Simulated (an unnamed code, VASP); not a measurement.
## MgSe: VASP beside the unnamed code

```
Mg Se
1.0
     3.50266    0.00000    0.00000
     0.00000    1.89607    3.30581
     0.00000   -1.89607    3.30581
Mg Se
1 1
Cartesian
  1.7513 0.0000 4.4075
  0.0000 0.0000 2.2041
```

Change from the starting cell: species swapped into the CdAg type (Amm2, No. 38).

Alike in both runs: functional PBE; k mesh 3 × 5 × 5; occupations gaussian, width 0.15 eV; no spin polarisation.

The unnamed code relaxed the structure, and its values are those at the end. VASP's run is a single point on that final structure, the one shown.

|  | VASP | unnamed code |
| --- | --- | --- |
| version | VASP 6.6.1 | unnamed code |
| potentials or method | VASP PAW PBE potentials, release 64 (Mg, Se), cutoff 600 eV | scalar-relativistic, plane waves, PAW |
| valence electrons in the cell | 8 | 26 |

VASP gave:

| Property | Result |
| --- | --- |
| gap on the k mesh at the Fermi level (eV) | 0.94 |
| least direct gap on the mesh (eV) | 1.68 |
| pressure (GPa) | 0.2 |

Question: Estimate the unnamed code's values.

Answer: gap on the k mesh at the Fermi level (eV): 0.95; least direct gap on the mesh (eV): 1.70; pressure (GPa): 0.3.

The functional is the same, so the differences come from potentials, cutoffs and numerics. VASP's potentials hold 8 valence electrons a cell and the unnamed code's 26, so a difference there can come from the potentials and not from the codes.

The k mesh is coarse, so the values compare programs but aren't converged.

Time and hardware:

- unnamed code: 9.9 s of wall time on 1 thread of an AMD EPYC 9R45 (Zen 5), started by `dft run input.yaml --threads 1 --pin off --max-ram 2560MiB --backend cpu --events-out ev --progress --plain --runs-dir out`.

Each run was timed once on a shared host, so it is rough. The unnamed code's time covers its whole relaxation, of 14 steps. The unnamed code was a development build.
